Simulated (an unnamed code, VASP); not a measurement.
Two plane-wave programs on Sc2SiF2

```
Sc Si F
1.0
     5.44793    0.00000    0.00000
     0.00000    5.44793    0.00000
     0.00000    0.00000    4.02833
Sc Si F
2 1 2
Direct
  0.50000 0.00000 0.00000
  0.00000 0.50000 0.00000
  0.00000 0.00000 0.00000
  0.50000 0.00000 0.50000
  0.00000 0.50000 0.50000
```

Alike in both runs: task relaxation of cell and atoms; functional PBE; k mesh 8 × 8 × 10; occupations gaussian, width 0.1 eV; no spin polarisation.

|  | VASP | unnamed code |
| --- | --- | --- |
| version | VASP 6.6.1 | unnamed code |
| potentials or method | VASP PAW PBE potentials, release 64 (Sc_sv, Si, F) | scalar-relativistic, plane waves, PAW |
| plane-wave cutoff (eV) | 600 | 420 |
| valence electrons in the cell | 40 | 40 |

```csv
,VASP,unnamed code,unnamed code less VASP
"gap on the k mesh at the Fermi level, each at its own relaxed structure (eV)",none,none,-
relaxed volume (Å³/atom),23.94,23.93,-0.012
relaxed length of the cell vector where the two differ most in proportion (Å),4.023,4.012,-0.0115
```

A gap of «none» marks a metal or a gap that the smearing closes.

Run times:

- unnamed code: 159 s of wall time on 1 thread of an Intel Xeon at 2.5 GHz (Skylake/Cascade Lake), started by `dft run input.yaml --threads 1 --pin off --max-ram 2560MiB --backend cpu --events-out ev --progress --plain --runs-dir out`.

Each run was timed once on a host shared with other jobs, which can slow it. The unnamed code's time covers its whole relaxation, of 5 steps. The unnamed code was a development build. These times show the scale of the cost.
